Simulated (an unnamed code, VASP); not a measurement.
# One calculation of SiW3, two programs

Contents of INCAR:

```
SYSTEM = SiW3
ALGO = Fast ; EDIFF = 1E-7
ENCUT = 520 ; GGA = PS
ISIF = 2 ; ISMEAR = 0
LASPH = .True. ; LCHARG = .False.
LREAL = .False. ; LWAVE = .False.
NBANDS = 31 ; NELM = 80
PREC = Accurate ; SIGMA = 0.15
```

KPOINTS

```
k-points
0
Gamma
  14 14 14
  0 0 0
```

POSCAR

```
SiW3
1.0
   -2.5771952861      2.5771952861      2.5771952861
    2.5771952861     -2.5771952861      2.5771952861
    2.5771952861      2.5771952861     -2.5771952861
Si W
1 3
Direct
    0.0097004678      0.0097004678      0.0000000000
    0.5000000000      0.5000000000      0.0000000000
    0.5000000000      0.0000000000      0.5000000000
    0.0000000000      0.5000000000      0.5000000000
```

Input for the unnamed code:

```yaml
crystal:
  lattice:
    - [-2.5771952861, 2.5771952861, 2.5771952861]
    - [2.5771952861, -2.5771952861, 2.5771952861]
    - [2.5771952861, 2.5771952861, -2.5771952861]
  atoms:
    - { symbol: Si, position: [0.0097004678, 0.0097004678, 0.0] }
    - { symbol: W, position: [0.5, 0.5, 0.0] }
    - { symbol: W, position: [0.5, 0.0, 0.5] }
    - { symbol: W, position: [0.0, 0.5, 0.5] }
basis:
  ecutwfc: 420
kpoints:
  mp_grid: { grid: [14, 14, 14] }
hamiltonian:
  xc: pbesol
scf:
  occupations: { method: gaussian, width: 0.15 }
output:
  forces: true
  stress: true
  eigenvalues: true
  write_density: true
  write_potential: true
  elf: true
  volumetric_format: npy
```

Change from the starting cell: all Si atoms moved -0.050 Å, as atom 1 towards its neighbour atom 2 (W) at 2.577 Å.

Alike in both runs: task single point; functional PBEsol; k mesh 14 × 14 × 14; occupations gaussian, width 0.15 eV; no spin polarisation.

|  | VASP | unnamed code |
| --- | --- | --- |
| version | VASP 6.6.1 | unnamed code |
| potentials or method | VASP PAW PBE potentials, release 64 (Si, W_sv) | scalar-relativistic, plane waves, PAW |
| plane-wave cutoff (eV) | 520 | 420 |
| valence electrons in the cell | 46 | 46 |

|  | VASP | unnamed code | unnamed code less VASP |
| --- | --- | --- | --- |
| gap on the k mesh at the Fermi level (eV) | none | none | - |
| pressure (GPa) | 0.6 | 0.1 | -0.52 |
| traceless stress, the component that is largest in VASP (GPa) | 0.22 | 0.21 | -0.002 |
| rms of the force components (eV/Å) | 0.161 | 0.160 | -0.0010 |

VASP's potentials were made for PBE, not for PBEsol. Atom by atom the forces differ by 0.001 eV/Å (rms over components). A gap of «none» marks a metal or a gap that the smearing closes.

Neither program's run includes spin-orbit coupling.

Cost of the runs:

- unnamed code: 54 s of wall time on 1 thread of an Intel Xeon Platinum 8259CL (Skylake/Cascade Lake), started by `dft run input.yaml --threads 1 --pin off --max-ram 2560MiB --backend cpu --events-out ev --progress --plain --runs-dir out`.

Each time is that of a single run on a host shared with other jobs, which can slow it. A time includes anything else that the run computed. The unnamed code was a development build.
